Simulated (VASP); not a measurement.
Wanted: the native input for a VASP 6.6.1 run.

- Task: single point
- Functional: PBE
- Potentials or basis: VASP PAW PBE potentials, release 64 (Ga_d, Sb)
- Cutoff: 520 eV
- k mesh: 16 × 16 × 16
- Occupations: gaussian, width 0.15 eV
- Spin: no spin polarisation
- Dipole correction: no
- Further INCAR settings: ALGO = Normal; EDIFF = 1e-06; NBANDS = 16

The structure of GaSb lies in POSCAR:

```
GaSb
1.0
   -2.7659365100      2.7659365100      1.6444000000
    2.7659365100     -2.7659365100      1.6444000000
    2.7659365100      2.7659365100     -1.6444000000
Ga Sb
1 1
Direct
    0.2500000000      0.7500000000      0.5000000000
    0.0000000000      0.0000000000      0.0000000000
```

One way to write it, as run:

INCAR

```
SYSTEM = GaSb
PREC = Accurate
ENCUT = 520
EDIFF = 1E-6
ISMEAR = 0
SIGMA = 0.15
LREAL = .FALSE.
LASPH = .TRUE.
NELM = 80
ALGO = Normal
ISIF = 2
LWAVE = .FALSE.
LCHARG = .TRUE.
GGA = PE
LELF = .TRUE.
LVHAR = .TRUE.
NBANDS = 16
```

KPOINTS

```
regular mesh
0
G
  16 16 16
  0 0 0
```

Potentials or basis: VASP PAW PBE potentials, release 64 (Ga_d, Sb).

Launch:

```sh
$ cat potpaw_PBE.64/Ga_d/POTCAR potpaw_PBE.64/Sb/POTCAR > POTCAR
$ mpirun -np 1 vasp_std > vasp.out
```

It gave:

```yaml
Pressure: -1.6 GPa
Band_gap_on_the_k_mesh: zero (bands 9 and 10 overlap by 4.66 eV)
```

Caveat: spin-orbit coupling is left out, which moves the levels of the heavy elements.

It took 2 min on 1 thread of Intel(R) Xeon(R) Platinum 8488C (Sapphire Rapids) (shared host), peak memory 0.4 GiB.
